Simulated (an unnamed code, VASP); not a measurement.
**HPb2 in VASP and in the unnamed code**

```
H Pb
1.0
     3.71089    0.00000    0.00000
     0.00000    3.71089    0.00000
     0.00000    0.00000   10.70141
H Pb
2 4
Direct
  0.00000 0.00000 0.00000
  0.50000 0.50000 0.50000
  0.00000 0.50000 0.12500
  0.00000 0.50000 0.62500
  0.50000 0.00000 0.37500
  0.50000 0.00000 0.87500
```

Alike in both runs: task relaxation of cell and atoms; functional PBE; k mesh 10 × 10 × 4; occupations gaussian, width 0.1 eV; no spin polarisation.

|  | VASP | unnamed code |
| --- | --- | --- |
| version | VASP 6.6.1 | unnamed code |
| potentials or method | VASP PAW PBE potentials, release 64 (H, Pb_d) | scalar-relativistic, plane waves, PAW |
| plane-wave cutoff (eV) | 600 | 420 |
| valence electrons in the cell | 58 | 58 |

|  | VASP | unnamed code | unnamed code less VASP |
| --- | --- | --- | --- |
| gap on the k mesh at the Fermi level, each at its own relaxed structure (eV) | none | none | - |
| relaxed volume (Å³/atom) | 23.68 | 23.70 | +0.015 |
| relaxed length of the cell vector where the two differ most in proportion (Å) | 3.582 | 3.583 | +0.0013 |

A gap of «none» marks a metal or a gap that the smearing closes.

Spin-orbit coupling is off throughout.

Cost of the runs:

|  | VASP | unnamed code |
| --- | --- | --- |
| wall time | not given | 188 s |
| run on | 1 core | 1 thread |
| processor | Intel Xeon 8259CL | Arm Neoverse V2 |
| launch command | `mpirun -np 1 vasp_std > vasp.out` | `dft run input.yaml --threads 1 --pin off --max-ram 2560MiB --backend cpu --events-out ev --progress --plain --runs-dir out` |

Each run was timed once on a host shared with other jobs, which can slow it. The unnamed code's time covers its whole relaxation, of 9 steps. The unnamed code was a development build.
